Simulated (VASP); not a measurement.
Wanted: the native input for a VASP 6.6.1 run.

```
Task                   : single point
Functional             : LDA
Potentials or basis    : VASP PAW LDA potentials, release 64 (Mo_sv)
Cutoff                 : 500 eV
k mesh                 : 13 × 13 × 12
Occupations            : fermi-dirac, width 0.1 eV
Spin                   : non-collinear spin, zero start, spin-orbit coupling
Starting moments       : [[0.0, 0.0, 0.0]] μB
Dipole correction      : no
Further INCAR settings : ALGO = Normal; EDIFF = 1e-06; NBANDS = 25
```

The structure of Mo lies in POSCAR:

```
Mo
1.0
    2.7355104000      0.0000000000      0.0000000000
   -1.3677552000      2.3690215000      0.0000000000
    0.0000000000      0.0000000000      2.5551807000
Mo
1
Direct
    0.0000000000      0.0000000000      0.5000000000
```

This isn't the form of Mo at room conditions, which is bcc.

These files were run (other wordings do the same):

INCAR

```
  PREC = Accurate
  ENCUT = 500
  EDIFF = 1E-6
  ISMEAR = -1
  SIGMA = 0.1
  LREAL = F
  LASPH = T
  NELM = 200
  ALGO = Normal
  ISIF = 2
  LWAVE = F
  LCHARG = T
  MAGMOM = 0 0 0
  LORBIT = 11
  LSORBIT = T
  GGA_COMPAT = F
  LORBMOM = T
  LMAXMIX = 4
  GGA = CA
  LVHAR = T
  NBANDS = 25
```

KPOINTS

```
regular mesh
0
Gamma
  13 13 12
```

Potentials or basis: VASP PAW LDA potentials, release 64 (Mo_sv).

The run is started by

```console
$ cat potpaw_LDA.64/Mo_sv/POTCAR > POTCAR
$ mpirun -np 1 vasp_ncl > vasp.out
```

It gave:

```json
{
  "Pressure": "-7.1 GPa",
  "Net moment": "0.00 μB per cell",
  "Valence electrons inside the program's atomic spheres": "Mo 12.61"
}
```

Caveat: the stress differs along the axes, from -12 to -5 GPa.

It took 89 s on 1 thread of Intel Xeon 8481C (shared host), peak memory 0.2 GiB.
